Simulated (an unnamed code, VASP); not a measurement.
# One calculation of GeSO, two programs

POSCAR

```
GeSO
1.0
    3.3160423625      0.0000000000      0.0000000000
   -1.6580211813      2.8717769260      0.0000000000
    0.0000000000      0.0000000000     28.6526853976
Ge O S
1 1 1
Direct
    0.0000000000      0.0000000000      0.3200057859
    0.3333333333      0.6666666667      0.3498149897
    0.6666666667      0.3333333333      0.2724992765
```

INCAR.step1

```
SYSTEM = GeSO
ALGO = Normal
DIPOL = 0.5 0.5 0.314
EDIFF = 1E-4
ENCUT = 520
GGA = PE
IDIPOL = 3
ISMEAR = 0
LASPH = .TRUE.
LCHARG = .FALSE.
LDIPOL = .TRUE.
LREAL = .FALSE.
LWAVE = .TRUE.
NBANDS = 20
NELM = 80
PREC = Accurate
SIGMA = 0.01
```

File INCAR.step2:

```
SYSTEM = GeSO
ALGO = Normal
DIPOL = 0.5 0.5 0.314
EDIFF = 1E-7
ENCUT = 520
IDIPOL = 3
ISIF = 2
ISMEAR = 0
ISTART = 1
LASPH = .TRUE.
LCHARG = .FALSE.
LDIPOL = .TRUE.
LMIXTAU = .TRUE.
LREAL = .FALSE.
LWAVE = .FALSE.
METAGGA = R2SCAN
NBANDS = 20
NELM = 80
PREC = Accurate
SIGMA = 0.01
```

File KPOINTS:

```
k-points
0
G
  12 12 1
  0 0 0
```

Input for the unnamed code:

```yaml
crystal:
  lattice:
    - [3.3160423625, 0.0, 0.0]
    - [-1.6580211813, 2.871776926, 0.0]
    - [0.0, 0.0, 28.6526853976]
  atoms:
    - { symbol: Ge, position: [0.0, 0.0, 0.3200057859] }
    - { symbol: O, position: [0.3333333333, 0.6666666667, 0.3498149897] }
    - { symbol: S, position: [0.6666666667, 0.3333333333, 0.2724992765] }
  periodic: [true, true, false]
kpoints:
  mp_grid: { grid: [12, 12, 1] }
  band_path:
    path: [[0.0, 0.0, 0.0], [0.5, 0.0, 0.0], [0.3333333333, 0.3333333333, 0.0]]
    npoints: 1
hamiltonian:
  xc: r2scan
scf:
  occupations: { method: fixed }
  n_extra_bands: 4
output:
  forces: true
  stress: true
  eigenvalues: true
  write_density: true
  write_potential: true
  elf: true
  volumetric_format: npy
```

Change from the starting cell: hydrostatic strain +5.0%.

Alike in both runs: task single point; functional r2SCAN; k mesh 12 × 12 × 1; no spin polarisation.

|  | VASP | unnamed code |
| --- | --- | --- |
| version | VASP 6.6.1 | unnamed code |
| potentials or method | VASP PAW PBE potentials, release 64 (Ge_d, O, S) | plane waves, PAW |
| plane-wave cutoff (eV) | 520 | 500 |
| occupations | gaussian, width 0.01 eV | fixed |
| valence electrons in the cell | 26 | 26 |

VASP gave:

* gap on the k mesh at the Fermi level (eV): 1.36
* rms of the force components (eV/Å): 0.007

Question: What did the unnamed code give for the same quantities?

Answer: gap on the k mesh at the Fermi level (eV): 1.37; rms of the force components (eV/Å): 0.001.

VASP's potentials were made for PBE, not for r2SCAN. Atom by atom the forces differ by 0.007 eV/Å (rms over components). The unnamed code's warnings: xc potential rough in thin density.

Time and hardware:

- unnamed code: 29 s of wall time on 4 threads of an Intel Xeon at 2.5 GHz (Skylake/Cascade Lake), started by `dft run input.yaml --threads 4 --pin off --max-ram 5529MiB --backend cpu --events-out ev --progress --plain --runs-dir out`.

Each run was timed once on a host shared with other jobs, which can slow it. A time includes anything else that the run computed. The unnamed code was a development build. These times show the scale of the cost.
